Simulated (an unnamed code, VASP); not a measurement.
## Ga4SbAs3: VASP beside the unnamed code

The input INCAR:

```
PREC = Accurate
ENCUT = 600
EDIFF = 1E-6
ISMEAR = 0
SIGMA = 0.1
LREAL = F
LASPH = T
NELM = 80
ALGO = Normal
ISIF = 3
LWAVE = F
LCHARG = F
GGA = PE
IBRION = 2
NSW = 90
EDIFFG = -0.04
```

The input KPOINTS:

```
Automatic mesh
0
Gamma
  4 4 4
```

File POSCAR:

```
Ga4SbAs3
1.0
    5.6030496300      0.0000000000      0.0000000000
    0.0000000000      5.6030496300      0.0000000000
    0.0000000000      0.0000000000      5.6030496300
Ga Sb As
4 1 3
Direct
    0.2500000000      0.7500000000      0.7500000000
    0.2500000000      0.2500000000      0.2500000000
    0.7500000000      0.7500000000      0.2500000000
    0.7500000000      0.2500000000      0.7500000000
    0.5000000000      0.5000000000      0.5000000000
    0.0000000000      0.5000000000      0.0000000000
    0.0000000000      0.0000000000      0.5000000000
    0.5000000000      0.0000000000      0.0000000000
```

Input for the unnamed code:

```yaml
crystal:
  lattice:
    - [5.60304963, 0.0, 0.0]
    - [0.0, 5.60304963, 0.0]
    - [0.0, 0.0, 5.60304963]
  atoms:
    - { symbol: Ga, position: [0.25, 0.75, 0.75] }
    - { symbol: Ga, position: [0.25, 0.25, 0.25] }
    - { symbol: Ga, position: [0.75, 0.75, 0.25] }
    - { symbol: Ga, position: [0.75, 0.25, 0.75] }
    - { symbol: Sb, position: [0.5, 0.5, 0.5] }
    - { symbol: As, position: [0.0, 0.5, 0.0] }
    - { symbol: As, position: [0.0, 0.0, 0.5] }
    - { symbol: As, position: [0.5, 0.0, 0.0] }
basis:
  ecutwfc: 420
kpoints:
  mp_grid: { grid: [4, 4, 4] }
hamiltonian:
  xc: pbe
scf:
  occupations: { method: gaussian, width: 0.1 }
  lower_state_search: "off"
output:
  forces: true
  stress: true
  eigenvalues: true
relax:
  adjacent_minimum: "off"
  f_tol: 0.04
  max_steps: 70
  cell: { stress_tol: 0.4 }
```

Alike in both runs: task relaxation of cell and atoms; functional PBE; k mesh 4 × 4 × 4; occupations gaussian, width 0.1 eV; no spin polarisation.

|  | VASP | unnamed code |
| --- | --- | --- |
| version | VASP 6.6.1 | unnamed code |
| potentials or method | VASP PAW PBE potentials, release 64 (Ga_d, Sb, As) | scalar-relativistic, plane waves, PAW |
| plane-wave cutoff (eV) | 600 | 420 |
| valence electrons in the cell | 72 | 112 |

```tsv
	VASP	unnamed code	unnamed code less VASP
gap on the k mesh at the Fermi level, each at its own relaxed structure (eV)	none	none	-
relaxed volume (Å³/atom)	25.34	25.38	+0.039
relaxed length of the cell vector where the two differ most in proportion (Å)	5.875	5.878	+0.0030
```

A gap of «none» marks a metal or a gap that the smearing closes. VASP's potentials hold 72 valence electrons a cell and the unnamed code's 112, so a difference there can come from the potentials and not from the codes.

Neither program's run includes spin-orbit coupling. Noted on VASP's run: the volume moved by over 15 %.

Wall times: PBE cell relaxation in the unnamed code, 25 s on one thread. They ran on Intel Xeon 6975P-C (Granite Rapids). The times give a sense of scale, and aren't a controlled comparison. The hosts were shared with other jobs. The unnamed code was a development build.
